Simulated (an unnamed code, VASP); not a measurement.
# One calculation of HgTe, two programs

Contents of POSCAR:

```
HgTe
1.0
    4.6629258700      0.0000000000      0.0000000000
   -2.3314629300      4.0382122600      0.0000000000
    0.0000000000      0.0000000000     10.4080035000
Hg Te
3 3
Direct
    0.6883191686      0.6883191697      0.0000000000
    0.3116808288      0.0000000000      0.6666666695
    0.0000000004      0.3116808303      0.3333333305
    0.5137171986      0.5137171987      0.5000000000
    0.4862828004      0.0000000000      0.1666666695
   -0.0000000002      0.4862827988      0.8333333305
```

The input INCAR.step1:

```
SYSTEM = HgTe
  PREC = Accurate
  ENCUT = 550
  ISMEAR = 1
  SIGMA = 0.02
  LREAL = .FALSE.
  LASPH = .TRUE.
  NELM = 120
  NBANDS = 36
  GGA = PE
  ALGO = Normal
  EDIFF = 1E-5
  LWAVE = .TRUE.
  LCHARG = .FALSE.
  GGA_COMPAT = .FALSE.
```

The input INCAR.step2:

```
SYSTEM = HgTe
  PREC = Accurate
  ENCUT = 550
  EDIFF = 1E-6
  ISMEAR = 1
  SIGMA = 0.02
  LREAL = .FALSE.
  LASPH = .TRUE.
  NELM = 120
  ALGO = Normal
  ISIF = 2
  LWAVE = .FALSE.
  LCHARG = .FALSE.
  METAGGA = R2SCAN
  LMIXTAU = .TRUE.
  NBANDS = 36
  ISTART = 1
  GGA_COMPAT = .FALSE.
```

File KPOINTS:

```
regular mesh
0
G
  5 5 2
  0 0 0
```

Input for the unnamed code:

```yaml
crystal:
  lattice:
    - [4.66292587, 0.0, 0.0]
    - [-2.33146293, 4.03821226, 0.0]
    - [0.0, 0.0, 10.4080035]
  atoms:
    - { symbol: Hg, position: [0.6883191686330142, 0.6883191697308155, 0.0] }
    - { symbol: Hg, position: [0.311680828844058, 0.0, 0.6666666695490638] }
    - { symbol: Hg, position: [3.783516121227859e-10, 0.31168083026918453, 0.33333333045093616] }
    - { symbol: Te, position: [0.513717198616701, 0.513717198709114, 0.5] }
    - { symbol: Te, position: [0.48628280037400645, 0.0, 0.16666666954906387] }
    - { symbol: Te, position: [-2.2887899809125657e-10, 0.4862827988145427, 0.8333333304509362] }
basis:
  ecutwfc: 550.0
kpoints:
  mp_grid:
    grid: [5, 5, 2]
    shift: [0.0, 0.0, 0.0]
  band_path:
    path:
      - [0.0, 0.0, 0.0]
      - [0.5, 0.0, 0.0]
      - [0.33333, 0.33333, 0.0]
      - [0.0, 0.0, 0.0]
      - [0.0, 0.0, 0.5]
    npoints: 8
hamiltonian:
  xc: r2scan
  pseudopotentials:
    kind: paw
scf:
  n_extra_bands: 10
  occupations:
    method: cold
    width: 0.02
output:
  dos:
    de: 0.1
    nscf_kmesh:
      kspacing: 0.2
  eigenvalues: true
```

Alike in both runs: task single point; functional r2SCAN; k mesh 5 × 5 × 2; no spin polarisation.

```csv
,VASP,unnamed code
version,VASP 6.6.1,unnamed code
potentials or method,"VASP PAW PBE potentials, release 64 (Hg, Te), cutoff 550 eV","plane waves, PAW"
occupations,"methfessel-paxton of order 1, width 0.02 eV","cold, width 0.02 eV"
valence electrons in the cell,54,108
```

The unnamed code gave:

| Property | Result |
| --- | --- |
| gap on the k mesh at the Fermi level (eV) | 0.92 |

Which values does VASP return?

gap on the k mesh at the Fermi level (eV): 0.89.

VASP's potentials were made for PBE, not for r2SCAN. VASP's potentials hold 54 valence electrons a cell and the unnamed code's 108, so a difference there can come from the potentials and not from the codes.

Neither program's run includes spin-orbit coupling.

Run times:

|  | unnamed code | VASP |
| --- | --- | --- |
| wall time | 51 s | not given |
| run on | 1 thread | 1 core |
| processor | Intel Xeon Platinum 8488C (Sapphire Rapids) | Intel Xeon Platinum 8488C (Sapphire Rapids) |
| launch command | not recorded | `mpirun -np 1 vasp_std > vasp.out` |

Each time is that of a single run on a shared host, so it is rough. A run may also have computed things that aren't shown. The unnamed code was a development build. These times show the scale of the cost.
